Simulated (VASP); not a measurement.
Runs of VASP 6.6.1 on Re. The structure is that of space group P6_3/mmc (No. 194), or close to it. The cells are those of the table. 

| task | cell | cutoff (eV) | gap on the mesh (eV) | pressure (GPa) |
| --- | --- | --- | --- | --- |
| single point | a = 2.718, b = 2.718, c = 4.393 Å, angles 90.0, 90.0, 120.0°, 2 atoms | 520 | none | 25.8 |
| single point | a = 2.747, b = 2.747, c = 4.439 Å, angles 90.0, 90.0, 120.0°, 2 atoms | 520 | none | (b) |
| relaxation of shape and atoms at fixed volume | relaxed from a = 2.689, b = 2.689, c = 4.345 Å, angles 90.0, 90.0, 120.0°, 2 atoms | 600 | none | 42.8 |
| single point | a = 2.775, b = 2.775, c = 4.484 Å, angles 90.0, 90.0, 120.0°, 2 atoms | 520 | none | (a) |
| single point | a = 2.689, b = 2.689, c = 4.345 Å, angles 90.0, 90.0, 120.0°, 2 atoms | 520 | none | 42.6 |
| single point | a = 2.856, b = 2.856, c = 4.613 Å, angles 90.0, 90.0, 120.0°, 2 atoms | 520 | none | -26.7 |
| single point | a = 2.830, b = 2.830, c = 4.570 Å, angles 90.0, 90.0, 120.0°, 2 atoms | 520 | none | -19.4 |
| single point | a = 2.802, b = 2.802, c = 4.528 Å, angles 90.0, 90.0, 120.0°, 2 atoms | 520 | none | -10.7 |

Alike in all rows: level PBE; potentials or basis VASP PAW PBE potentials, release 64 (Re); no spin polarisation; k mesh 18 × 18 × 10; smearing gaussian 0.1 eV.

Task: Estimate the missing entries.

Result: (a) -0.5; (b) 11.6.

Caveats: spin-orbit coupling is left out, which moves the levels of the heavy elements; the cell stands under pressure (at least some runs); the cell stands under tension (at least some runs).

A k mesh can miss the band edges, and the runs leave out spin-orbit coupling on Re.

A gap of «none» marks levels without a gap at the run's occupations.

Wall times with 2 atoms in the input: PBE cell relaxation, 30 s; PBE single point (7 runs), 30 to 38 s each. They ran on one MPI rank of Intel Xeon 6975P-C (Granite Rapids). Launch command: `mpirun -np 1 vasp_std > vasp.out`. This isn't a like-for-like benchmark. The hosts were shared with other jobs.
